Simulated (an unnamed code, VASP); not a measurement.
# SiC in VASP and in the unnamed code

Contents of POSCAR:

```
SiC
1.0
    3.0830000000      0.0000000000      0.0000000000
   -1.5415000000      2.6699563199      0.0000000000
    0.0000000000      0.0000000000     28.0000000000
C Si
1 1
Direct
    0.3333333333      0.6666666667      0.5025535714
    0.6666666667      0.3333333333      0.4974464286
```

The input INCAR.step1:

```
SYSTEM = SiC
PREC     = Accurate       ! precision mode
ENCUT    = 580            ! plane-wave cutoff, eV
ISMEAR   = 0              ! smearing method
SIGMA    = 0.02           ! smearing width, eV
LREAL    = .False.        ! projectors in reciprocal space
LASPH    = .True.         ! aspherical terms in the spheres
NELM     = 120            ! most SCF steps
LDIPOL   = .True.       
IDIPOL   = 3            
DIPOL    = 0.5 0.5 0.500
NBANDS   = 11             ! bands
GGA      = PE             ! functional
ALGO     = Normal         ! electronic algorithm
EDIFF    = 1E-5           ! SCF threshold, eV
LWAVE    = .True.         ! write WAVECAR
LCHARG   = .False.        ! write CHGCAR
GGA_COMPAT= .False.      
NELMDL   = -8
```

INCAR.step2

```
SYSTEM = SiC
PREC     = Accurate       ! precision mode
ENCUT    = 580            ! plane-wave cutoff, eV
EDIFF    = 1E-6           ! SCF threshold, eV
ISMEAR   = 0              ! smearing method
SIGMA    = 0.02           ! smearing width, eV
LREAL    = .False.        ! projectors in reciprocal space
LASPH    = .True.         ! aspherical terms in the spheres
NELM     = 120            ! most SCF steps
ALGO     = Normal         ! electronic algorithm
ISIF     = 2              ! what is computed and relaxed
LWAVE    = .False.        ! write WAVECAR
LCHARG   = .False.        ! write CHGCAR
LDIPOL   = .True.       
IDIPOL   = 3            
DIPOL    = 0.5 0.5 0.500
METAGGA  = R2SCAN         ! meta-GGA
LMIXTAU  = .True.       
NBANDS   = 11             ! bands
ISTART   = 1            
GGA_COMPAT= .False.
```

Contents of KPOINTS:

```
regular mesh
0
Gamma
  9 9 1
  0 0 0
```

Input for the unnamed code:

```yaml
crystal:
  lattice:
    - [3.083, 0.0, 0.0]
    - [-1.5415, 2.6699563199, 0.0]
    - [0.0, 0.0, 28.0]
  atoms:
    - { symbol: C, position: [0.3333333333, 0.6666666667, 0.5025535714] }
    - { symbol: Si, position: [0.6666666667, 0.3333333333, 0.4974464286] }
  periodic: [true, true, false]
basis:
  ecutwfc: 500
kpoints:
  mp_grid: { grid: [9, 9, 1] }
hamiltonian:
  xc: r2scan
scf:
  occupations: { method: gaussian, width: 0.02 }
output:
  forces: true
  stress: true
  eigenvalues: true
```

Alike in both runs: task single point; functional r2SCAN; k mesh 9 × 9 × 1; occupations gaussian, width 0.02 eV; no spin polarisation.

|  | VASP | unnamed code |
| --- | --- | --- |
| version | VASP 6.6.1 | unnamed code |
| potentials or method | VASP PAW PBE potentials, release 64 (C, Si), cutoff 580 eV | scalar-relativistic, plane waves, PAW |
| valence electrons in the cell | 8 | 8 |

|  | VASP | unnamed code | unnamed code less VASP |
| --- | --- | --- | --- |
| gap on the k mesh at the Fermi level (eV) | 2.73 | 2.75 | +0.014 |
| least direct gap on the mesh (eV) | 2.73 | 2.75 | +0.014 |
| rms of the force components (eV/Å) | 0.518 | 0.512 | -0.0059 |

VASP's potentials were made for PBE, not for r2SCAN. Atom by atom the forces differ by 0.006 eV/Å (rms over components).

Run times:

|  | VASP | unnamed code |
| --- | --- | --- |
| wall time | not given | 11 s |
| run on | 1 core | 1 thread |
| processor | Intel Xeon 6975P-C (Granite Rapids) | Arm Neoverse V1 |
| launch command | `mpirun -np 1 vasp_std > vasp.out` | `dft run input.yaml --threads 1 --pin off --max-ram 3072MiB --backend cpu --events-out ev --progress --plain --runs-dir out` |

Each time is that of a single run on a shared host, so it is rough. A time includes anything else that the run computed. The unnamed code was a development build. These times show the scale of the cost.
